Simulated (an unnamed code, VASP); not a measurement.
One calculation of B3C, two programs

The input INCAR:

```
PREC = Accurate
ENCUT = 600
EDIFF = 1E-6
ISMEAR = 0
SIGMA = 0.1
LREAL = F
LASPH = T
NELM = 60
ALGO = Normal
ISIF = 3
LWAVE = F
LCHARG = F
GGA = PE
IBRION = 2
NSW = 100
EDIFFG = -0.01
```

The input KPOINTS:

```
Automatic mesh
0
Gamma
  12 12 12
```

The input POSCAR:

```
B3C
1.0
    2.0420264398      1.1789645147      4.6668097791
   -2.0420264398      1.1789645147      4.6668097791
    0.0000000000     -2.3579290294      4.6668097791
B C
6 2
Direct
    0.2348095183      0.8020266861      0.8020266861
    0.8020266861      0.8020266861      0.2348095183
    0.8020266861      0.2348095183      0.8020266861
    0.1979733139      0.7651904817      0.1979733139
    0.1979733139      0.1979733139      0.7651904817
    0.7651904817      0.1979733139      0.1979733139
    0.4457600768      0.4457600768      0.4457600768
    0.5542399232      0.5542399232      0.5542399232
```

Input for the unnamed code:

```yaml
crystal:
  lattice:
    - [2.0420264398, 1.1789645147, 4.6668097791]
    - [-2.0420264398, 1.1789645147, 4.6668097791]
    - [0.0, -2.3579290294, 4.6668097791]
  atoms:
    - { symbol: B, position: [0.2348095183, 0.8020266861, 0.8020266861] }
    - { symbol: B, position: [0.8020266861, 0.8020266861, 0.2348095183] }
    - { symbol: B, position: [0.8020266861, 0.2348095183, 0.8020266861] }
    - { symbol: B, position: [0.1979733139, 0.7651904817, 0.1979733139] }
    - { symbol: B, position: [0.1979733139, 0.1979733139, 0.7651904817] }
    - { symbol: B, position: [0.7651904817, 0.1979733139, 0.1979733139] }
    - { symbol: C, position: [0.4457600768, 0.4457600768, 0.4457600768] }
    - { symbol: C, position: [0.5542399232, 0.5542399232, 0.5542399232] }
basis:
  ecutwfc: 420
kpoints:
  mp_grid: { grid: [12, 12, 12] }
hamiltonian:
  xc: pbe
scf:
  occupations: { method: gaussian, width: 0.1 }
output:
  forces: true
  stress: true
  eigenvalues: true
relax:
  adjacent_minimum: "off"
  f_tol: 0.01
  max_steps: 80
  cell: { stress_tol: 0.05 }
```

Alike in both runs: task relaxation of cell and atoms; functional PBE; k mesh 12 × 12 × 12; occupations gaussian, width 0.1 eV; no spin polarisation.

```csv
,VASP,unnamed code
version,VASP 6.6.1,unnamed code
potentials or method,"VASP PAW PBE potentials, release 64 (B, C)","scalar-relativistic, plane waves, PAW"
plane-wave cutoff (eV),600,420
valence electrons in the cell,26,26
```

```tsv
	VASP	unnamed code	unnamed code less VASP
gap on the k mesh at the Fermi level, each at its own relaxed structure (eV)	none	none	-
relaxed volume (Å³/atom)	8.40	8.41	+0.004
relaxed length of the cell vector where the two differ most in proportion (Å)	5.237	5.237	+0.0002
```

A gap of «none» marks a metal or a gap that the smearing closes.

Run times:

- unnamed code: 229 s of wall time on 1 thread of an Intel Xeon at 2.5 GHz (Skylake/Cascade Lake), started by `dft run input.yaml --threads 1 --pin off --max-ram 2560MiB --backend cpu --events-out ev --progress --plain --runs-dir out`.

Each run was timed once on a host shared with other jobs, which can slow it. The unnamed code's time covers its whole relaxation, of 7 steps. The unnamed code was a development build. These times show the scale of the cost.
